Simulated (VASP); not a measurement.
The system is Ca.

```
Ca
1.0
     3.95000    0.00000    0.00000
    -1.97500    3.42080    0.00000
     0.00000    0.00000    6.45035
Ca
2
Direct
  0.33333 0.66667 0.25000
  0.66667 0.33333 0.75000
```

This isn't the form of Ca at room conditions, which is fcc.

| Property | Result |
| --- | --- |
| Program | VASP 6.6.1 |
| Task | relaxation of cell and atoms |
| Functional | PBEsol |
| Potentials or basis | VASP PAW PBE potentials, release 64 (Ca_sv) |
| Cutoff | 500 eV |
| k mesh | 7 × 7 × 4 |
| Occupations | fermi-dirac, width 0.05 eV |
| Spin | no spin polarisation |

At the start: pressure -1.0 GPa; volume 43.58 Å³/atom.

Q: How do energy, volume and symmetry change on relaxing?

A: Over 6 steps the energy falls by 11.3 meV/atom and the volume is 40.84 Å³/atom (-6.3 %); space group P6_3/mmc (No. 194, to 0.1 Å) before and after.

The path:
```
step  energy change (eV)  largest force (eV/Å)  pressure (GPa)  volume (Å³)
   1              0.0000                0.0000           -1.01        87.16
   2             -0.0182                0.0000           -0.40        83.73
   3             -0.0219                0.0000            0.04        81.61
   4             -0.0219                0.0000            0.07        81.46
   5             -0.0224                0.0000            0.03        81.60
   6             -0.0225                0.0000            0.01        81.69
```

Final structure:
```xyz
2
Lattice="3.8297 0.0000 0.0000 -1.9149 3.3166 0.0000 0.0000 0.0000 6.4313" Properties=species:S:1:pos:R:3 pbc="T T T"
Ca    0.0000    2.2111    1.6078
Ca    1.9149    1.1055    4.8235
```

Caveat: the PAW data sets were made with another functional, which shifts forces and pressure a little.

Cost: the PBEsol cell relaxation behind this (2 atoms in its input) needed 3.6 min on one MPI rank of Intel Xeon (Emerald Rapids). Command: `mpirun -np 1 vasp_std > vasp.out`. The host was shared with other jobs.
